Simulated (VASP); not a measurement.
Input of a VASP 6.6.1 run:

POSCAR

```
NiO
1.0
    0.0000000000      2.0891700000      2.0891700000
    2.0891700000      0.0000000000      2.0891700000
    2.0891700000      2.0891700000      0.0000000000
Ni O
1 1
Direct
    0.0000000000      0.0000000000      0.0000000000
    0.5000000000      0.5000000000      0.5000000000
```

The input INCAR.step1:

```
SYSTEM = NiO
PREC = Accurate ; ENCUT = 660
ISMEAR = -1 ; SIGMA = 0.1
LREAL = .FALSE. ; LASPH = .TRUE.
NELM = 120 ; NBANDS = 15
GGA = PE ; ALGO = Normal
EDIFF = 1E-5 ; LWAVE = .TRUE.
LCHARG = .FALSE. ; GGA_COMPAT = .FALSE.
```

INCAR.step2

```
SYSTEM = NiO
PREC = Accurate ; ENCUT = 660
EDIFF = 1E-6 ; ISMEAR = -1
SIGMA = 0.1 ; LREAL = .FALSE.
LASPH = .TRUE. ; NELM = 120
ALGO = Normal ; ISIF = 2
LWAVE = .FALSE. ; LCHARG = .FALSE.
METAGGA = R2SCAN ; LMIXTAU = .TRUE.
NBANDS = 15 ; ISTART = 1
GGA_COMPAT = .FALSE.
```

Contents of KPOINTS:

```
Automatic mesh
0
G
  2 2 2
  0 0 0
```

Potentials or basis: VASP PAW PBE potentials, release 64 (Ni, O).

Run with:

```bash
$ cat potpaw_PBE.64/Ni/POTCAR potpaw_PBE.64/O/POTCAR > POTCAR
$ cp INCAR.step1 INCAR
$ mpirun -np 1 vasp_std > vasp.out
$ cp INCAR.step2 INCAR
$ mpirun -np 1 vasp_std > vasp.out
```

Estimate the band gap on the k mesh.

zero (bands 8 and 9 overlap by 2.74 eV).

What does it give for the pressure?

-17.3 GPa.

Caveat: the k points lie up to 1.30 Å⁻¹ apart, too coarse for converged energies and pressures of a metal; the PAW data sets were made with another functional, which shifts forces and pressure a little; the run has no spin polarisation; semilocal functionals often make such compounds metallic where correlation or magnetic order opens a gap, which also shifts bond lengths. With open d or f shells a metallic result of r2SCAN can be an artefact of self-interaction; +U or a hybrid may open a gap.

Time and hardware: the r2SCAN single point behind this (2 atoms in its input) took 17 s of wall time on one MPI rank of Intel Xeon Platinum 8259CL (Skylake/Cascade Lake). The host was shared with other jobs, which can slow a run.
